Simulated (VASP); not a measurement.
# Mg5SiN2 in VASP: notebook

The runs below take Mg5SiN2 through single point, with PBE.

Program: VASP 6.6.1. These are calculated values, not measurements. Logs are shortened: lines on timing, memory, paths and dates and some standing lists are left out, and cuts for length are marked.

## (1) The cell of the first run

The structure is tetragonal, space group I4/mmm (No. 139). The conventional cell has a = 4.934 Å, b = 4.934 Å, c = 11.532 Å, α = 90.00°, β = 90.00°, γ = 90.00°. Within 3.5 Å of Mg (site symmetry -4m2) lie 4 N at 2.61 Å and 6 Mg at 2.88 to 3.49 Å. Mg (site symmetry 4/mmm) has 2 N at 2.03 Å and 4 Mg at 2.47 Å within 2.7 Å. Mg (site symmetry mmm) has 4 Mg at 2.47 to 2.88 Å and 2 Si at 2.47 Å and 4 N at 3.19 Å within 3.3 Å. Within 3.3 Å of Si (site symmetry 4/mmm) lie 4 Mg at 2.47 Å. Within 2.7 Å of N (site symmetry 4mm) lie 5 Mg at 2.03 to 2.61 Å.

The cell was built from a structure type or drawn by symmetry, and may not be a known phase.

## (2) Single point, PBE

Contents of INCAR:

```
PREC = Accurate
ENCUT = 600
EDIFF = 1E-6
ISMEAR = 0
SIGMA = 0.15
LREAL = F
LASPH = T
NELM = 120
ALGO = Normal
ISIF = 2
LWAVE = F
LCHARG = F
GGA = PE
NBANDS = 22
GGA_COMPAT = F
```

Contents of KPOINTS:

```
regular mesh
0
Gamma
  3 3 3
```

Contents of POSCAR:

```
Mg5SiN2
1.0
   -2.4670087014      2.4670087014      5.7658159764
    2.4670087014     -2.4670087014      5.7658159764
    2.4670087014      2.4670087014     -5.7658159764
Mg Si N
5 1 2
Direct
    0.7500000000      0.2500000000      0.5000000000
    0.2500000000      0.7500000000      0.5000000000
    0.0000000000      0.0000000000      0.0000000000
    0.5000000000      0.0000000000      0.5000000000
    0.0000000000      0.5000000000      0.5000000000
    0.5000000000      0.5000000000      0.0000000000
    0.1757505487      0.1757505487      0.0000000000
    0.8242494513      0.8242494513      0.0000000000
```

Potentials or basis: VASP PAW PBE potentials, release 64 (Mg, Si, N).

The run is started by

```
cat potpaw_PBE.64/Mg/POTCAR potpaw_PBE.64/Si/POTCAR potpaw_PBE.64/N/POTCAR > POTCAR
mpirun -np 1 vasp_std > vasp.out
```

OUTCAR:

```text
PREC = Accurate
   ENCUT = 600
   EDIFF = 1E-6
   ISMEAR = 0
   LREAL = F
   LASPH = T
   NELM = 120
   ISIF = 2
   GGA = PE

 ion  position               nearest neighbor table
   1  0.750  0.250  0.500-   8 2.61   7 2.61   8 2.61   7 2.61   5 2.88   4 2.88   2 3.49   2 3.49
                             2 3.49   2 3.49
   2  0.250  0.750  0.500-   8 2.61   7 2.61   8 2.61   7 2.61   5 2.88   4 2.88   1 3.49   1 3.49
                             1 3.49   1 3.49
   3  0.000  0.000  0.000-   7 2.03   8 2.03   4 2.47   5 2.47   5 2.47   4 2.47
   4  0.500  0.000  0.500-   3 2.47   6 2.47   6 2.47   3 2.47   1 2.88   2 2.88   5 3.49   5 3.49
                             5 3.49   5 3.49
   5  0.000  0.500  0.500-   3 2.47   6 2.47   3 2.47   6 2.47   1 2.88   2 2.88   4 3.49   4 3.49
                             4 3.49   4 3.49
   6  0.500  0.500  0.000-   4 2.47   5 2.47   4 2.47   5 2.47
   7  0.176  0.176  0.000-   3 2.03   2 2.61   1 2.61   1 2.61   2 2.61
   8  0.824  0.824  0.000-   3 2.03   2 2.61   1 2.61   1 2.61   2 2.61

  LATTYP: Found a body centered tetragonal cell.
 ALAT       =     4.9340174028
 C/A-ratio  =     2.3371688852

  Lattice vectors:

 A1 = (  -2.4670087014,   2.4670087014,   5.7658159764)
 A2 = (   2.4670087014,  -2.4670087014,   5.7658159764)
 A3 = (   2.4670087014,   2.4670087014,  -5.7658159764)

Analysis of symmetry for initial positions (statically):
=====================================================================
 Subroutine PRICEL returns:
 Original cell was already a primitive cell.

 Routine SETGRP: Setting up the symmetry group for a
 body centered tetragonal supercell.

 Subroutine GETGRP returns: Found 16 space group operations
 (whereof 16 operations were pure point group operations)
 out of a pool of 16 trial point group operations.

The static configuration has the point symmetry D_4h.

Analysis of symmetry for dynamics (positions and initial velocities):
=====================================================================
 Subroutine PRICEL returns:
 Original cell was already a primitive cell.

 Routine SETGRP: Setting up the symmetry group for a
 body centered tetragonal supercell.

 Subroutine GETGRP returns: Found 16 space group operations
 (whereof 16 operations were pure point group operations)
 out of a pool of 16 trial point group operations.

The dynamic configuration has the point symmetry D_4h.

 Subroutine INISYM returns: Found 16 space group operations
 (whereof 16 operations are pure point group operations),
 and found     1 'primitive' translations

----------------------------------------------------------------------------------------

                                     Primitive cell

  volume of cell :     140.3661

  direct lattice vectors                    reciprocal lattice vectors
    -2.467008701  2.467008701  5.765815976     0.000000000  0.202674599  0.086717995
     2.467008701 -2.467008701  5.765815976     0.202674599  0.000000000  0.086717995
     2.467008701  2.467008701 -5.765815976     0.202674599  0.202674599  0.000000000

  length of vectors
     6.739206017  6.739206017  6.739206017     0.220447281  0.220447281  0.286625167

  position of ions in fractional coordinates (direct lattice)
     0.750000000  0.250000000  0.500000000
     0.250000000  0.750000000  0.500000000
     0.000000000  0.000000000  0.000000000
     0.500000000  0.000000000  0.500000000
     0.000000000  0.500000000  0.500000000
     0.500000000  0.500000000  0.000000000
     0.175750549  0.175750549  0.000000000
     0.824249451  0.824249451  0.000000000

  ion indices of the primitive-cell ions
   primitive index   ion index
                 1           1
                 2           2
                 3           3
                 4           4
                 5           5
                 6           6
                 7           7
                 8           8

----------------------------------------------------------------------------------------

 KPOINTS: regular mesh

Automatic generation of k-mesh.
 Grid dimensions read from file:
 generate k-points for:    3    3    3

 Generating k-lattice:

  Cartesian coordinates                     Fractional coordinates (reciprocal lattice)
     0.000000000  0.067558200  0.028905998     0.333333333  0.000000000  0.000000000
     0.067558200  0.000000000  0.028905998     0.000000000  0.333333333  0.000000000
     0.067558200  0.067558200  0.000000000     0.000000000  0.000000000  0.333333333

  Length of vectors
     0.073482427  0.073482427  0.095541722

  Shift w.r.t. Gamma in fractional coordinates (k-lattice)
     0.000000000  0.000000000  0.000000000

 Subroutine IBZKPT returns following result:
 ===========================================

 Found      6 irreducible k-points:

 Following reciprocal coordinates:
            Coordinates               Weight
  0.000000  0.000000  0.000000      1.000000
  0.333333  0.000000 -0.000000      8.000000
  0.333333  0.333333 -0.000000      8.000000
 -0.333333  0.333333  0.000000      4.000000
 -0.333333  0.333333  0.333333      4.000000
 -0.333333 -0.333333  0.333333      2.000000
   k-points           NKPTS =      6   k-points in BZ     NKDIM =      6   number of bands    NBANDS=     22
   number of dos      NEDOS =    301   number of ions     NIONS =      8
   total plane-waves  NPLWV = 157464
   dimension x,y,z NGX =    54 NGY =   54 NGZ =   54
   dimension x,y,z NGXF=   108 NGYF=  108 NGZF=  108
   ions per type =               5   1   2
   NGX,Y,Z   is equivalent  to a cutoff of  13.32, 13.32, 13.32 a.u.
   NGXF,Y,Z  is equivalent  to a cutoff of  26.64, 26.64, 26.64 a.u.
 SYSTEM =  unknown system
   PREC   = accura    normal or accurate (medium, high low for compatibility)
   ISTART =      0    job   : 0-new  1-cont  2-samecut
   ICHARG =      2    charge: 1-file 2-atom 10-const
   ISPIN  =      1    spin polarized calculation?
   LNONCOLLINEAR =      F non collinear calculations
   LSORBIT =      F    spin-orbit coupling
   LASPH  =      T    aspherical Exc in radial PAW
   ENCUT  =  600.0 eV  44.10 Ry    6.64 a.u.  13.46 13.46 13.46*2*pi/ulx,y,z
   NELM   =    120;   NELMIN=  2; NELMDL= -5     # of ELM steps
   EDIFF  = 0.1E-05   stopping-criterion for ELM
   LREAL  =      F    real-space projection
   EDIFFG = 0.1E-04   stopping-criterion for IOM
   NSW    =      0    number of steps for IOM
   IBRION =     -1    ionic relax: 0-MD 1-quasi-New 2-CG
   NFREE  =      0    steps in history (QN), initial steepest desc. (CG)
   ISIF   =      2    stress and relaxation
   ISYM   =      2    0-nonsym 1-usesym 2-fastsym
   POTIM  = 0.5000    time-step for ionic-motion
   TEBEG  =    0.0;   TEEND  =   0.0 temperature during run
   PSTRESS=    0.0 pullay stress
   NELECT =      24.0000    total number of electrons
   NUPDOWN=      -1.0000    fix difference up-down
   EMIN   =  10.00;   EMAX   =-10.00  energy-range for DOS
   EFERMI =   0.00;   METHOD = LEGACY
   ISMEAR =     0;   SIGMA  =   0.15  broadening in eV -4-tet -1-fermi 0-gaus
   EFERMI_NEDOS =   21; number of points for ismear=-14 and -15
   IALGO  =     38    algorithm
   IMIX   =      4    mixing-type and parameters
     AMIX     =   0.40;   BMIX     =  1.00
     AMIX_MAG =   1.60;   BMIX_MAG =  1.00
  volume/ion in A,a.u.               =      17.55       118.40
  Fermi-wavevector in a.u.,A,eV,Ry     =   0.908639  1.717078 11.233299  0.825624
  Thomas-Fermi vector in A             =   2.032589
   LORBIT       =      0    0 simple, 1 ext, 2 COOP (PROOUT), +10 PAW based schemes
   GGA     = PE    functional components
   LHFCALC =     F    Hartree Fock is set to
   AEXX    =    0.0000 exact exchange contribution
   IVDW    =     0    specifies the selected vdW correction
   LEPSILON=     F    determine dielectric tensor
   LRPA    =     F    only Hartree local field effects (RPA)
 non-spin polarized calculation
 Gauss-broadening in eV      SIGMA  =   0.15
  energy-cutoff  :      600.00
  volume of cell :      140.37
 maximum number of plane-waves:      4697
 NGX is ok and might be reduce to    54
   NGX = 27   NGY = 27   NGZ = 27

 number of electron      24.0000000 magnetization

 Free energy of the ion-electron system (eV)
  ---------------------------------------------------
  ext. energy  EPLUGINS =         0.00000000
  ---------------------------------------------------
  free energy    TOTEN  =       -24.54577777 eV

  energy without entropy =      -24.53357365  energy(sigma->0) =      -24.53967571

 E-fermi :   3.2155     XC(G=0):  -9.1051

 val. band max:        3.1630383142   @ k =   0.0000   0.0000   0.0000
 cond. band min:       3.3467945561   @ k =  -0.3333   0.3333   0.0000
 fundamental gap:      0.1837562419
 Fermi energy:         3.2154989104

 k-point     1 :       0.0000    0.0000    0.0000
  band No.  band energies     occupation
      1      -9.5719      2.00000
      2      -9.0366      2.00000
      3      -4.9614      2.00000
      4      -0.1346      2.00000
      5       0.2778      2.00000
      6       0.3174      2.00000
[... 14 lines left out ...]
     21       8.2344      0.00000
     22       8.2344      0.00000

 k-point     2 :       0.3333    0.0000   -0.0000
  band No.  band energies     occupation
      1      -9.4159      2.00000
      2      -9.1182      2.00000
      3      -4.8117      2.00000
      4      -1.4976      2.00000
      5      -0.3523      2.00000
      6       0.5233      2.00000
[... 14 lines left out ...]
     21       8.8108      0.00000
     22       9.8066      0.00000

 k-point     3 :       0.3333    0.3333   -0.0000
  band No.  band energies     occupation
      1      -9.2977      2.00000
      2      -9.1646      2.00000
      3      -4.5347      2.00000
      4      -1.6200      2.00000
      5      -1.1909      2.00000
      6      -0.4943      2.00000
[... 14 lines left out ...]
     21       9.0948      0.00000
     22       9.2007      0.00000

 k-point     4 :      -0.3333    0.3333    0.0000
  band No.  band energies     occupation
      1      -9.3541      2.00000
      2      -9.1104      2.00000
      3      -4.4992      2.00000
      4      -1.3685      2.00000
      5      -1.1514      2.00000
      6      -0.3437      2.00000
[... 14 lines left out ...]
     21       9.2863      0.00000
     22       9.6914      0.00000

 k-point     5 :      -0.3333    0.3333    0.3333
  band No.  band energies     occupation
      1      -9.2677      2.00000
      2      -9.2624      2.00000
      3      -4.8922      2.00000
      4      -1.4563      2.00000
      5      -0.2559      2.00000
      6       0.1716      2.00000
[... 14 lines left out ...]
     21       8.3529      0.00000
     22       9.7663      0.00000

 k-point     6 :      -0.3333   -0.3333    0.3333
  band No.  band energies     occupation
      1      -9.4514      2.00000
      2      -9.1538      2.00000
      3      -5.0854      2.00000
      4      -0.1170      2.00000
      5      -0.1170      2.00000
      6      -0.0035      2.00000
[... 14 lines left out ...]
     21       7.9803      0.00000
     22       7.9803      0.00000

------------------------ aborting loop because EDIFF is reached ----------------------------------------

  FORCE on cell =-STRESS in cart. coord.  units (eV):
  Direction    XX          YY          ZZ          XY          YZ          ZX
  --------------------------------------------------------------------------------------
  -------------------------------------------------------------------------------------
  Total       -0.1637470     -0.1637470      0.5442651      0.0000000     -0.0000000      0.0000000
  in kB       -1.8690535     -1.8690535      6.2123928      0.0000000     -0.0000000      0.0000000
  external PRESSURE =       0.8247620 kB  Pullay stress =       0.0000000 kB

 VOLUME and BASIS-vectors are now :
 -----------------------------------------------------------------------------
  energy-cutoff  :      600.00
  volume of cell :      140.37
      direct lattice vectors                 reciprocal lattice vectors
    -2.467008701  2.467008701  5.765815976     0.000000000  0.202674599  0.086717995
     2.467008701 -2.467008701  5.765815976     0.202674599  0.000000000  0.086717995
     2.467008701  2.467008701 -5.765815976     0.202674599  0.202674599  0.000000000

 POSITION                                       TOTAL-FORCE (eV/Angst)
 -----------------------------------------------------------------------------------
      0.00000      2.46701      2.88291         0.000000      0.000000     -0.000000
      2.46701      0.00000      2.88291         0.000000      0.000000     -0.000000
      0.00000      0.00000      0.00000         0.000000      0.000000      0.000000
      0.00000      2.46701      0.00000         0.000000      0.000000      0.000000
      2.46701      0.00000      0.00000         0.000000      0.000000      0.000000
      0.00000      0.00000      5.76582         0.000000      0.000000      0.000000
      0.00000      0.00000      2.02669         0.000000      0.000000      0.001275
      0.00000      0.00000      9.50494        -0.000000     -0.000000     -0.001275
 -----------------------------------------------------------------------------------
    total drift:                                0.000000     -0.000000      0.000000

  FREE ENERGIE OF THE ION-ELECTRON SYSTEM (eV)
  ---------------------------------------------------
  free  energy   TOTEN  =       -24.5457777722 eV

  energy  without entropy=      -24.5335736456  energy(sigma->0) =      -24.53967571
```

Wall time 54 s (1 thread of AMD EPYC 7R43 (Zen 3), shared host); peak memory 0.35 GiB.

What came out:

* Free energy: -24.5458 eV
* Pressure: 0.1 GPa
* Band gap on the k mesh: zero (bands 12 and 13 overlap by 0.94 eV)

Stress tensor (GPa, compression positive):
```
-0.19  0.00  0.00
 0.00 -0.19  0.00
 0.00  0.00  0.62
```

Caveat: the k points lie up to 0.46 Å⁻¹ apart, too coarse for converged energies and pressures of a metal.

(Continued in part 2 of 2.)
